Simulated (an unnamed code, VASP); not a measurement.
# Mg: VASP beside the unnamed code

```xyz
4
Lattice="3.2186 0.0000 0.0000 -1.6093 2.7874 0.0000 0.0000 0.0000 10.4547" Properties=species:S:1:pos:R:3 pbc="T T T"
Mg    1.6093    0.9291    7.8410
Mg    0.0000    0.0000    5.2273
Mg    0.0000    1.8583    2.6137
Mg    0.0000    0.0000    0.0000
```

Change from the starting cell: volume scaled by 1.04.

Alike in both runs: task single point; functional PBEsol; k mesh 10 × 10 × 3; occupations fermi-dirac, width 0.05 eV; no spin polarisation.

|  | VASP | unnamed code |
| --- | --- | --- |
| version | VASP 6.6.1 | unnamed code |
| potentials or method | VASP PAW PBE potentials, release 64 (Mg), cutoff 520 eV | all-electron LAPW, scalar-relativistic |

```tsv
	VASP	unnamed code	unnamed code less VASP
gap on the k mesh at the Fermi level (eV)	none	none	-
pressure (GPa)	-1.2	-1.2	+0.04
traceless stress, the component that is largest in VASP (GPa)	0.64	0.64	+0.004
```

VASP's potentials were made for PBE, not for PBEsol. A gap of «none» marks a metal or a gap that the smearing closes. The unnamed code ran all-electron here, and VASP with PAW potentials.

Time and hardware:

|  | VASP | unnamed code |
| --- | --- | --- |
| wall time | not given | 4.2 s |
| run on | 1 core | 2 threads |
| processor | AMD EPYC 7R13 (Zen 3) | Arm Neoverse N1 |
| launch command | `mpirun -np 1 vasp_std > vasp.out` | `dft run input.yaml --threads 2 --pin off --max-ram 8192MiB --backend cpu --events-out ev --progress --plain --runs-dir out` |

Each run was timed once on a host shared with other jobs, which can slow it. A time includes anything else that the run computed. The unnamed code was a development build. These times show the scale of the cost.
